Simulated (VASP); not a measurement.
# Li2AlO2 in VASP: single point with PBE

Aim: the single point of Li2AlO2 with PBE.

Program: VASP 6.6.1. These are calculated values, not measurements. Logs are shortened: lines on timing, memory, paths and dates and some standing lists are left out, and cuts for length are marked.

**1. The cell of the first run**

The typed cell holds 5 atoms: a = 5.347 Å, b = 3.634 Å, c = 3.634 Å, α = 90.04°, β = 90.00°, γ = 90.00°.

The cell was generated, and may not be a known phase.

**2. Single point, PBE**

INCAR

```
ALGO     = Normal         # electronic algorithm
EDIFF    = 1E-6           # SCF threshold, eV
ENCUT    = 750            # plane-wave cutoff, eV
GGA      = PE             # functional
GGA_COMPAT= F            
ISIF     = 2              # what is computed and relaxed
ISMEAR   = 0              # smearing method
LASPH    = T              # aspherical terms in the spheres
LCHARG   = F              # write CHGCAR
LREAL    = F              # projectors in reciprocal space
LWAVE    = F              # write WAVECAR
NBANDS   = 18             # bands
NELM     = 120            # most SCF steps
PREC     = Accurate       # precision mode
SIGMA    = 0.2            # smearing width, eV
```

KPOINTS

```
k-points
0
Gamma
  3 5 5
```

POSCAR

```
Li2AlO2
1.0
    5.3474105738      0.0000000000      0.0000000000
    0.0000000000      2.5704675397      2.5684649859
    0.0000000000     -2.5704675397      2.5684649859
Li Al O
2 1 2
Direct
    0.2900133474      0.9987960315      0.9987960315
    0.7099866526      0.9987960315      0.9987960315
    0.5000000000      0.4988228744      0.4988228744
    0.5000000000      0.4988453877     -0.0011638751
    0.5000000000     -0.0011638751      0.4988453877
```

Potentials or basis: VASP PAW PBE potentials, release 64 (Li_sv, Al, O).

The run is started by

```bash
$ cat potpaw_PBE.64/Li_sv/POTCAR potpaw_PBE.64/Al/POTCAR potpaw_PBE.64/O/POTCAR > POTCAR
$ mpirun -np 1 vasp_std > vasp.out
```

OUTCAR:

```text
EDIFF = 1E-6
   ENCUT = 750
   GGA = PE
   ISIF = 2
   ISMEAR = 0
   LASPH = T
   LREAL = F
   NELM = 120
   PREC = Accurate

 ion  position               nearest neighbor table
   1  0.290  0.999  0.999-   4 2.14   5 2.14   4 2.14   5 2.14   2 2.25   3 2.80   3 2.80   3 2.81
                             3 2.81
   2  0.710  0.999  0.999-   4 2.14   5 2.14   4 2.14   5 2.14   1 2.25   3 2.80   3 2.80   3 2.81
                             3 2.81
   3  0.500  0.499  0.499-   4 1.82   5 1.82   5 1.82   4 1.82   1 2.80   2 2.80   1 2.80   2 2.80
                             1 2.81   2 2.81   1 2.81   2 2.81
   4  0.500  0.499  0.999-   3 1.82   3 1.82   1 2.14   2 2.14   1 2.14   2 2.14
   5  0.500  0.999  0.499-   3 1.82   3 1.82   1 2.14   2 2.14   2 2.14   1 2.14

  LATTYP: Found a base centered orthorhombic cell.
 ALAT       =     5.1369299718
 B/A-ratio  =     1.0007796695
 C/A-ratio  =     1.0409740065

  Lattice vectors:

 A1 = (   0.0000000000,   2.5704675397,   2.5684649859)
 A2 = (   0.0000000000,  -2.5704675397,   2.5684649859)
 A3 = (   5.3474105738,   0.0000000000,   0.0000000000)

Analysis of symmetry for initial positions (statically):
=====================================================================
 Subroutine PRICEL returns:
 Original cell was already a primitive cell.

 Routine SETGRP: Setting up the symmetry group for a
 base centered orthorhombic supercell.

 Subroutine GETGRP returns: Found  4 space group operations
 (whereof  4 operations were pure point group operations)
 out of a pool of  8 trial point group operations.

The static configuration has the point symmetry C_2v.

Analysis of symmetry for dynamics (positions and initial velocities):
=====================================================================
 Subroutine PRICEL returns:
 Original cell was already a primitive cell.

 Routine SETGRP: Setting up the symmetry group for a
 base centered orthorhombic supercell.

 Subroutine GETGRP returns: Found  4 space group operations
 (whereof  4 operations were pure point group operations)
 out of a pool of  8 trial point group operations.

The dynamic configuration has the point symmetry C_2v.

 Subroutine INISYM returns: Found  4 space group operations
 (whereof  4 operations are pure point group operations),
 and found     1 'primitive' translations

----------------------------------------------------------------------------------------

                                     Primitive cell

  volume of cell :      70.6089

  direct lattice vectors                    reciprocal lattice vectors
     5.347410574  0.000000000  0.000000000     0.187006400  0.000000000  0.000000000
     0.000000000  2.570467540  2.568464986     0.000000000  0.194517142  0.194668801
     0.000000000 -2.570467540  2.568464986     0.000000000 -0.194517142  0.194668801

  length of vectors
     5.347410574  3.633774313  3.633774313     0.187006400  0.275196041  0.275196041

  position of ions in fractional coordinates (direct lattice)
     0.290013347  0.998796031  0.998796031
     0.709986653  0.998796031  0.998796031
     0.500000000  0.498822874  0.498822874
     0.500000000  0.498845388  0.998836125
     0.500000000  0.998836125  0.498845388

  ion indices of the primitive-cell ions
   primitive index   ion index
                 1           1
                 2           2
                 3           3
                 4           4
                 5           5

----------------------------------------------------------------------------------------

 KPOINTS: k-points

Automatic generation of k-mesh.
 Grid dimensions read from file:
 generate k-points for:    3    5    5

 Generating k-lattice:

  Cartesian coordinates                     Fractional coordinates (reciprocal lattice)
     0.062335467  0.000000000  0.000000000     0.333333333  0.000000000  0.000000000
     0.000000000  0.038903428  0.038933760     0.000000000  0.200000000  0.000000000
     0.000000000 -0.038903428  0.038933760     0.000000000  0.000000000  0.200000000

  Length of vectors
     0.062335467  0.055039208  0.055039208

  Shift w.r.t. Gamma in fractional coordinates (k-lattice)
     0.000000000  0.000000000  0.000000000

 Subroutine IBZKPT returns following result:
 ===========================================

 Found     18 irreducible k-points:

 Following reciprocal coordinates:
            Coordinates               Weight
  0.000000  0.000000  0.000000      1.000000
  0.333333  0.000000  0.000000      2.000000
  0.000000  0.200000  0.000000      4.000000
  0.333333  0.200000  0.000000      8.000000
  0.000000  0.400000  0.000000      4.000000
  0.333333  0.400000  0.000000      8.000000
[... 10 lines left out ...]
  0.000000 -0.400000  0.400000      2.000000
  0.333333 -0.400000  0.400000      4.000000
   k-points           NKPTS =     18   k-points in BZ     NKDIM =     18   number of bands    NBANDS=     18
   number of dos      NEDOS =    301   number of ions     NIONS =      5
   total plane-waves  NPLWV =  49152
   dimension x,y,z NGX =    48 NGY =   32 NGZ =   32
   dimension x,y,z NGXF=    96 NGYF=   64 NGZF=   64
   ions per type =               2   1   2
   NGX,Y,Z   is equivalent  to a cutoff of  14.92, 14.64, 14.64 a.u.
   NGXF,Y,Z  is equivalent  to a cutoff of  29.85, 29.28, 29.28 a.u.
 SYSTEM =  unknown system
   PREC   = accura    normal or accurate (medium, high low for compatibility)
   ISTART =      0    job   : 0-new  1-cont  2-samecut
   ICHARG =      2    charge: 1-file 2-atom 10-const
   ISPIN  =      1    spin polarized calculation?
   LNONCOLLINEAR =      F non collinear calculations
   LSORBIT =      F    spin-orbit coupling
   LASPH  =      T    aspherical Exc in radial PAW
   ENCUT  =  750.0 eV  55.12 Ry    7.42 a.u.  11.94  8.11  8.11*2*pi/ulx,y,z
   NELM   =    120;   NELMIN=  2; NELMDL= -5     # of ELM steps
   EDIFF  = 0.1E-05   stopping-criterion for ELM
   LREAL  =      F    real-space projection
   EDIFFG = 0.1E-04   stopping-criterion for IOM
   NSW    =      0    number of steps for IOM
   IBRION =     -1    ionic relax: 0-MD 1-quasi-New 2-CG
   NFREE  =      0    steps in history (QN), initial steepest desc. (CG)
   ISIF   =      2    stress and relaxation
   ISYM   =      2    0-nonsym 1-usesym 2-fastsym
   POTIM  = 0.5000    time-step for ionic-motion
   TEBEG  =    0.0;   TEEND  =   0.0 temperature during run
   PSTRESS=    0.0 pullay stress
   NELECT =      21.0000    total number of electrons
   NUPDOWN=      -1.0000    fix difference up-down
   EMIN   =  10.00;   EMAX   =-10.00  energy-range for DOS
   EFERMI =   0.00;   METHOD = LEGACY
   ISMEAR =     0;   SIGMA  =   0.20  broadening in eV -4-tet -1-fermi 0-gaus
   EFERMI_NEDOS =   21; number of points for ismear=-14 and -15
   IALGO  =     38    algorithm
   IMIX   =      4    mixing-type and parameters
     AMIX     =   0.40;   BMIX     =  1.00
     AMIX_MAG =   1.60;   BMIX_MAG =  1.00
  volume/ion in A,a.u.               =      14.12        95.30
  Fermi-wavevector in a.u.,A,eV,Ry     =   1.092768  2.065033 16.247301  1.194143
  Thomas-Fermi vector in A             =   2.229041
   LORBIT       =      0    0 simple, 1 ext, 2 COOP (PROOUT), +10 PAW based schemes
   GGA     = PE    functional components
   LHFCALC =     F    Hartree Fock is set to
   AEXX    =    0.0000 exact exchange contribution
   IVDW    =     0    specifies the selected vdW correction
   LEPSILON=     F    determine dielectric tensor
   LRPA    =     F    only Hartree local field effects (RPA)
 non-spin polarized calculation
 Gauss-broadening in eV      SIGMA  =   0.20
  energy-cutoff  :      750.00
  volume of cell :       70.61
 maximum number of plane-waves:      3313
 NGX is ok and might be reduce to    48

 number of electron      20.9999992 magnetization

 Free energy of the ion-electron system (eV)
  ---------------------------------------------------
  ext. energy  EPLUGINS =         0.00000000
  ---------------------------------------------------
  free energy    TOTEN  =       -26.66661598 eV

  energy without entropy =      -26.65415359  energy(sigma->0) =      -26.66038479

 E-fermi :   3.6415     XC(G=0):  -8.2979

 val. band max:        3.5411111882   @ k =   0.0000   0.4000   0.2000
 cond. band min:       3.8754779404   @ k =   0.3333   0.4000   0.0000
 fundamental gap:      0.3343667522
 Fermi energy:         3.6415232144

 k-point     1 :       0.0000    0.0000    0.0000
  band No.  band energies     occupation
      1     -43.4181      2.00000
      2     -43.3489      2.00000
      3     -17.5676      2.00000
      4     -15.4698      2.00000
      5      -4.3152      2.00000
      6      -4.3134      2.00000
[... 10 lines left out ...]
     17      11.4814      0.00000
     18      11.4873      0.00000

 k-point     2 :       0.3333    0.0000    0.0000
  band No.  band energies     occupation
      1     -43.4162      2.00000
      2     -43.3508      2.00000
      3     -17.5663      2.00000
      4     -15.4695      2.00000
      5      -4.3114      2.00000
      6      -4.3096      2.00000
[... 10 lines left out ...]
     17      11.6137      0.00000
     18      13.2323      0.00000

 k-point     3 :       0.0000    0.2000    0.0000
  band No.  band energies     occupation
      1     -43.4175      2.00000
      2     -43.3486      2.00000
      3     -17.3824      2.00000
      4     -15.6804      2.00000
      5      -4.2813      2.00000
      6      -4.0842      2.00000
[... 10 lines left out ...]
     17      11.0536      0.00000
     18      11.8048      0.00000

 k-point     4 :       0.3333    0.2000    0.0000
  band No.  band energies     occupation
      1     -43.4156      2.00000
      2     -43.3505      2.00000
      3     -17.3812      2.00000
      4     -15.6800      2.00000
      5      -4.2735      2.00000
      6      -4.0808      2.00000
[... 249 lines left out ...]
      4     -16.3323      2.00000
      5      -6.2297      2.00000
      6      -3.7577      2.00000
[... 10 lines left out ...]
     17      10.1955      0.00000
     18      12.7749      0.00000

 k-point    17 :       0.0000   -0.4000    0.4000
  band No.  band energies     occupation
      1     -43.4151      2.00000
      2     -43.3472      2.00000
      3     -16.5440      2.00000
      4     -16.3292      2.00000
      5      -6.2395      2.00000
      6      -3.7598      2.00000
[... 10 lines left out ...]
     17      11.8607      0.00000
     18      12.1832      0.00000

 k-point    18 :       0.3333   -0.4000    0.4000
  band No.  band energies     occupation
      1     -43.4133      2.00000
      2     -43.3490      2.00000
      3     -16.5430      2.00000
      4     -16.3284      2.00000
      5      -6.2299      2.00000
      6      -3.7587      2.00000
[... 10 lines left out ...]
     17      10.1992      0.00000
     18      12.7772      0.00000

------------------------ aborting loop because EDIFF is reached ----------------------------------------

  FORCE on cell =-STRESS in cart. coord.  units (eV):
  Direction    XX          YY          ZZ          XY          YZ          ZX
  --------------------------------------------------------------------------------------
  -------------------------------------------------------------------------------------
  Total       -0.0699917     -0.0943020     -0.0005213      0.0000000      0.0000000      0.0000000
  in kB       -1.5881720     -2.1397950     -0.0118277      0.0000000      0.0000000      0.0000000
  external PRESSURE =      -1.2465982 kB  Pullay stress =       0.0000000 kB

 VOLUME and BASIS-vectors are now :
 -----------------------------------------------------------------------------
  energy-cutoff  :      750.00
  volume of cell :       70.61
      direct lattice vectors                 reciprocal lattice vectors
     5.347410574  0.000000000  0.000000000     0.187006400  0.000000000  0.000000000
     0.000000000  2.570467540  2.568464986     0.000000000  0.194517142  0.194668801
     0.000000000 -2.570467540  2.568464986     0.000000000 -0.194517142  0.194668801

 POSITION                                       TOTAL-FORCE (eV/Angst)
 -----------------------------------------------------------------------------------
      1.55082      0.00000      5.13075         0.010312      0.000000      0.000286
      3.79659      0.00000      5.13075        -0.010312      0.000000      0.000286
      2.67371      0.00000      2.56242         0.000000      0.000000      0.000930
      2.67371     -1.28521      3.84674         0.000000      0.000404     -0.000750
      2.67371      1.28521      3.84674         0.000000     -0.000404     -0.000750
 -----------------------------------------------------------------------------------
    total drift:                                0.000000     -0.000002     -0.000328

  FREE ENERGIE OF THE ION-ELECTRON SYSTEM (eV)
  ---------------------------------------------------
  free  energy   TOTEN  =       -26.6666159778 eV

  energy  without entropy=      -26.6541535942  energy(sigma->0) =      -26.66038479
```

It took 17 s on 1 thread of Intel Xeon 8481C, shared host; peak memory 0.22 GiB.

Results:

```yaml
Free_energy: -26.6666 eV
Pressure: -0.1 GPa
Largest_force: 0.010 eV/Å
Band_gap_on_the_k_mesh: zero (an odd number of electrons rules out a gap without spin polarisation)
```

Forces in eV/Å, atoms in the order of the input:
```
Li   0.010  0.000  0.000
Li  -0.010  0.000  0.000
Al   0.000  0.000  0.001
O    0.000  0.000 -0.001
O    0.000  0.000 -0.001
```

Caveat: the k points lie up to 0.39 Å⁻¹ apart, too coarse for converged energies and pressures of a metal.

The gap in the log of VASP goes by the Fermi energy; the results here count the filled bands.